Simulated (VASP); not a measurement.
Crystal: Ta2N.

```xyz
3
Lattice="2.9138 0.0678 0.0666 -1.3982 2.7005 -0.0060 0.1049 0.0497 5.0140" Properties=species:S:1:pos:R:3 pbc="T T T"
Ta    1.5737    0.9804    3.7872
Ta    0.0673    1.8326    1.2861
N    -0.0205    0.0050    0.0014
```

- Program: VASP 6.6.1
- Task: relaxation of cell and atoms
- Functional: PBE
- Potentials or basis: VASP PAW PBE potentials, release 64 (Ta_pv, N)
- Cutoff: 600 eV
- k mesh: 12 × 12 × 8
- Occupations: gaussian, width 0.15 eV
- Spin: no spin polarisation

At the start: pressure 8.6 GPa; volume 13.30 Å³/atom.

Task: How do energy, volume and symmetry change on relaxing?

Result: Over 17 steps the energy falls by 90.0 meV/atom and the volume is 13.58 Å³/atom (+2.1 %); space group P-1 (No. 2, to 0.1 Å) before, P-3m1 (No. 164, to 0.1 Å).

The path:
| step | energy change (eV) | largest force (eV/Å) | pressure (GPa) | volume (Å³) |
| --- | --- | --- | --- | --- |
| 1 | 0.0000 | 1.0553 | 8.60 | 39.91 |
| 2 | 0.0304 | 0.9323 | -18.36 | 43.97 |
| 3 | -0.1935 | 0.1902 | -7.08 | 41.77 |
| 4 | -0.1941 | 0.3163 | 8.94 | 39.52 |
| 5 | -0.2480 | 0.2428 | 0.27 | 40.61 |
| 6 | -0.2649 | 0.1146 | 0.87 | 40.56 |
| 7 | -0.2666 | 0.0953 | 1.23 | 40.53 |
| 8 | -0.2668 | 0.0953 | -2.16 | 41.05 |
| 9 | -0.2684 | 0.0949 | -0.53 | 40.80 |
| 10 | -0.2694 | 0.0552 | 0.14 | 40.72 |
| 11 | -0.2694 | 0.0567 | 0.08 | 40.73 |
| 12 | -0.2697 | 0.0386 | 0.02 | 40.74 |
| 13 | -0.2698 | 0.0232 | -0.04 | 40.75 |
| 14 | -0.2699 | 0.0154 | 0.05 | 40.73 |
| 15 | -0.2700 | 0.0122 | 0.14 | 40.72 |
| 16 | -0.2699 | 0.0146 | -0.37 | 40.79 |
| 17 | -0.2700 | 0.0044 | -0.03 | 40.74 |

Final structure:
```
Ta N
1.0
     3.10589   -0.00121   -0.00121
    -1.55123    2.69082    0.00091
     0.00257   -0.00074    4.87603
Ta N
2 1
Direct
  0.66675 0.33337 0.74553
  0.33321 0.66666 0.25448
  0.00004 0.99997 0.99998
```

Cost: the PBE cell relaxation behind this (3 atoms in its input) took 96 min of wall time on one MPI rank of Intel Xeon 8259CL. Launch command: `mpirun -np 1 vasp_std > vasp.out`. The host was shared, so the time is rough.
